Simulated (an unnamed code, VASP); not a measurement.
## One calculation of Sn3GeO, two programs

INCAR

```
SYSTEM = Sn3GeO
PREC     = Accurate       ! precision mode
ENCUT    = 600            ! plane-wave cutoff, eV
EDIFF    = 1E-6           ! SCF threshold, eV
ISMEAR   = 0              ! smearing method
SIGMA    = 0.1            ! smearing width, eV
LREAL    = .False.        ! projectors in reciprocal space
LASPH    = .True.         ! aspherical terms in the spheres
NELM     = 100            ! most SCF steps
ALGO     = Normal         ! electronic algorithm
ISIF     = 3              ! what is computed and relaxed
LWAVE    = .False.        ! write WAVECAR
LCHARG   = .False.        ! write CHGCAR
GGA      = PE             ! functional
IBRION   = 2              ! ionic algorithm
NSW      = 90             ! ionic steps
EDIFFG   = -0.04          ! ionic threshold
```

Contents of KPOINTS:

```
regular mesh
0
Gamma
  4 4 4
  0 0 0
```

Contents of POSCAR:

```
Sn3GeO
1.0
    5.6259010600      0.0000000000      0.0000000000
    0.0000000000      5.6259010600      0.0000000000
    0.0000000000      0.0000000000      5.6259010600
Sn Ge O
3 1 1
Direct
    0.5000000000      0.0000000000      0.0000000000
    0.0000000000      0.5000000000      0.0000000000
    0.0000000000      0.0000000000      0.5000000000
    0.5000000000      0.5000000000      0.5000000000
    0.0000000000      0.0000000000      0.0000000000
```

Input for the unnamed code:

```yaml
crystal:
  lattice:
    - [5.62590106, 0.0, 0.0]
    - [0.0, 5.62590106, 0.0]
    - [0.0, 0.0, 5.62590106]
  atoms:
    - { symbol: Sn, position: [0.5, 0.0, 0.0] }
    - { symbol: Sn, position: [0.0, 0.5, 0.0] }
    - { symbol: Sn, position: [0.0, 0.0, 0.5] }
    - { symbol: Ge, position: [0.5, 0.5, 0.5] }
    - { symbol: O, position: [0.0, 0.0, 0.0] }
basis:
  ecutwfc: 420
kpoints:
  mp_grid: { grid: [4, 4, 4] }
hamiltonian:
  xc: pbe
scf:
  occupations: { method: gaussian, width: 0.1 }
  lower_state_search: "off"
output:
  forces: true
  stress: true
  eigenvalues: true
relax:
  adjacent_minimum: "off"
  f_tol: 0.04
  max_steps: 70
  cell: { stress_tol: 0.4 }
```

Alike in both runs: task relaxation of cell and atoms; functional PBE; k mesh 4 × 4 × 4; occupations gaussian, width 0.1 eV; no spin polarisation.

```csv
,VASP,unnamed code
version,VASP 6.6.1,unnamed code
potentials or method,"VASP PAW PBE potentials, release 64 (Sn_d, Ge_d, O), cutoff 600 eV","scalar-relativistic, plane waves, PAW"
valence electrons in the cell,62,62
```

|  | VASP | unnamed code | unnamed code less VASP |
| --- | --- | --- | --- |
| gap on the k mesh at the Fermi level, each at its own relaxed structure (eV) | none | none | - |
| relaxed volume (Å³/atom) | 22.92 | 23.03 | +0.111 |
| relaxed cell length with the largest relative difference (Å) | 4.857 | 4.865 | +0.0078 |

A gap of «none» marks a metal or a gap that the smearing closes.

Noted on VASP's run: the volume moved by over 15 %.

Time and hardware:

- unnamed code: 54 s of wall time on 1 thread of an Intel Xeon at 2.5 GHz (Skylake/Cascade Lake), started by `dft run input.yaml --threads 1 --pin off --max-ram 2560MiB --backend cpu --events-out ev --progress --plain --runs-dir out`.

Each time is that of a single run on a shared host, so it is rough. The unnamed code's time covers its whole relaxation, of 6 steps. The unnamed code was a development build. These times show the scale of the cost.
